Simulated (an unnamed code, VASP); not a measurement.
One calculation of ZnWO4, two programs

```xyz
12
Lattice="4.6744 0.0000 0.0022 0.0000 5.7237 0.0000 -0.0504 0.0000 4.9134" Properties=species:S:1:pos:R:3 pbc="T T T"
Zn    2.3246    3.8893    1.2295
Zn    2.2994    1.8344    3.6862
W    -0.0126    1.0481    1.2284
W    -0.0378    4.6756    3.6851
O     0.9660    0.6066    4.6022
O     3.6328    0.6066    2.7702
O     3.6580    5.1171    0.3135
O     0.9911    5.1171    2.1455
O     1.1772    2.1527    1.9801
O     3.4720    2.1527    0.4789
O     3.4468    3.5709    2.9356
O     1.1520    3.5709    4.4368
```

Alike in both runs: task single point; functional r2SCAN; k mesh 2 × 2 × 2; occupations fermi-dirac, width 0.02 eV; non-collinear spin, spin-orbit coupling.

|  | VASP | unnamed code |
| --- | --- | --- |
| version | VASP 6.6.1 | unnamed code |
| potentials or method | VASP PAW PBE potentials, release 64 (Zn, W_sv, O) | PAW plane waves |
| plane-wave cutoff (eV) | 520 | 500 |
| valence electrons in the cell | 100 | 100 |

```csv
,VASP,unnamed code,unnamed code less VASP
pressure (GPa),2.9,-0.2,-3.16
"traceless stress, the component that is largest in VASP (GPa)",0.36,0.11,-0.250
rms of the force components (eV/Å),0.196,0.028,-0.1686
```

VASP's potentials were made for PBE, not for r2SCAN. Atom by atom the forces differ by 0.212 eV/Å (rms over components). One of these differences is far larger than is usual between the two programs; its cause wasn't traced. The functional is the same, so the differences come from potentials, cutoffs and numerics.

The k mesh is coarse, so the values compare programs but aren't converged.

Time and hardware:

|  | VASP | unnamed code |
| --- | --- | --- |
| wall time | not given | 62 s |
| run on | 1 core | 4 threads |
| processor | virtual AMD Turin | AMD EPYC 9R45 (Zen 5) |
| launch command | `mpirun -np 1 vasp_ncl > vasp.out` | `dft run input.yaml --threads 4 --pin off --max-ram 10240MiB --backend cpu --events-out ev --progress --plain --runs-dir out` |

Each run was timed once on a shared host, so it is rough. A run may also have computed things that aren't shown. The unnamed code was a development build. These times show the scale of the cost.
